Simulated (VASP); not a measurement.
Wanted: the native input for a VASP 6.6.1 run.

```yaml
Task: single point
Functional: PBE
Potentials_or_basis: VASP PAW PBE potentials, release 64 (Ga_d, H)
Cutoff: 500 eV
k_mesh: 6 × 6 × 6
Occupations: gaussian, width 0.1 eV
Spin: no spin polarisation
Dipole_correction: no
Further_INCAR_settings: ALGO = Normal; EDIFF = 1e-06; NBANDS = 14
```

The structure of GaH lies in POSCAR:

```
GaH
1.0
    2.6479683678      0.0000000000      0.0000000000
    0.0000000000      2.6479683678      0.0000000000
    0.0000000000      0.0000000000      3.5666153357
Ga H
1 1
Direct
    0.5000000000      0.5000000000      0.5000000000
    0.5000000000      0.5000000000      0.0000000000
```

The cell was generated, and may not be a known phase.

These files were run (other wordings do the same):

INCAR

```
SYSTEM = GaH
PREC = Accurate ; ENCUT = 500
EDIFF = 1E-6 ; ISMEAR = 0
SIGMA = 0.1 ; LREAL = .False.
LASPH = .True. ; NELM = 120
ALGO = Normal ; ISIF = 2
LWAVE = .False. ; LCHARG = .True.
GGA = PE ; LELF = .True.
LVHAR = .True. ; NBANDS = 14
GGA_COMPAT = .False.
```

KPOINTS

```
Automatic mesh
0
Gamma
  6 6 6
  0 0 0
```

Potentials or basis: VASP PAW PBE potentials, release 64 (Ga_d, H).

Launch:

```sh
$ cat potpaw_PBE.64/Ga_d/POTCAR potpaw_PBE.64/H/POTCAR > POTCAR
$ mpirun -np 1 vasp_std > vasp.out
```

It gave:

```
Pressure               : 1.2 GPa
Band gap on the k mesh : zero (bands 7 and 8 overlap by 3.61 eV)
```

Caveat: the k points lie up to 0.40 Å⁻¹ apart, too coarse for converged energies and pressures of a metal.

Run time: 22 s on 1 thread of Intel Xeon 8259CL (shared host), peak memory 0.14 GiB.
